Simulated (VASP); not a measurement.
Here is a VASP 6.6.1 calculation.

File INCAR:

```
SYSTEM = MgI2
PREC     = Accurate       ! precision mode
ENCUT    = 520            ! plane-wave cutoff, eV
EDIFF    = 1E-6           ! SCF threshold, eV
ISMEAR   = 0              ! smearing method
SIGMA    = 0.03           ! smearing width, eV
LREAL    = .FALSE.        ! projectors in reciprocal space
LASPH    = .TRUE.         ! aspherical terms in the spheres
NELM     = 120            ! most SCF steps
ALGO     = Normal         ! electronic algorithm
ISIF     = 2              ! what is computed and relaxed
LWAVE    = .FALSE.        ! write WAVECAR
LCHARG   = .FALSE.        ! write CHGCAR
LDIPOL   = .TRUE.       
IDIPOL   = 3            
DIPOL    = 0.5 0.5 0.500
GGA      = PS             ! functional
IVDW     = 12             ! dispersion correction
NBANDS   = 15             ! bands
GGA_COMPAT= .FALSE.      
NELMDL   = -8
```

KPOINTS

```
regular mesh
0
G
  12 12 1
  0 0 0
```

POSCAR

```
MgI2
1.0
    4.2000000000      0.0000000000      0.0000000000
   -2.1000000000      3.6373066959      0.0000000000
    0.0000000000      0.0000000000     17.4000000000
I Mg
2 1
Direct
    0.3333330000      0.6666670000      0.4022988506
    0.6666670000      0.3333330000      0.5977011494
    0.0000000000      0.0000000000      0.5000000000
```

Potentials or basis: VASP PAW PBE potentials, release 64 (I, Mg).

Command:

```bash
$ cat potpaw_PBE.64/I/POTCAR potpaw_PBE.64/Mg/POTCAR > POTCAR
$ mpirun -np 1 vasp_std > vasp.out
```

Problem. What does it give for the dispersion energy per atom?

Solution. -0.188 eV.

Problem. Estimate the largest force.

Solution. 0.313 eV/Å.

Problem. What does it give for the band gap on the k mesh?

Solution. 3.56 eV (least direct gap 3.87 eV).

Forces in eV/Å, atoms in the order of the input:
```
I    0.000  0.000  0.313
I    0.000  0.000 -0.313
Mg   0.000  0.000  0.000
```

Caveat: the PAW data sets were made with another functional, which shifts forces and pressure a little; spin-orbit coupling is left out, which moves the levels of the heavy elements.

Cost: the PBEsol+D3(BJ) single point behind this (3 atoms in its input) took 2 min of wall time on one MPI rank of Intel Xeon (Emerald Rapids). The host was shared, so the time is rough.
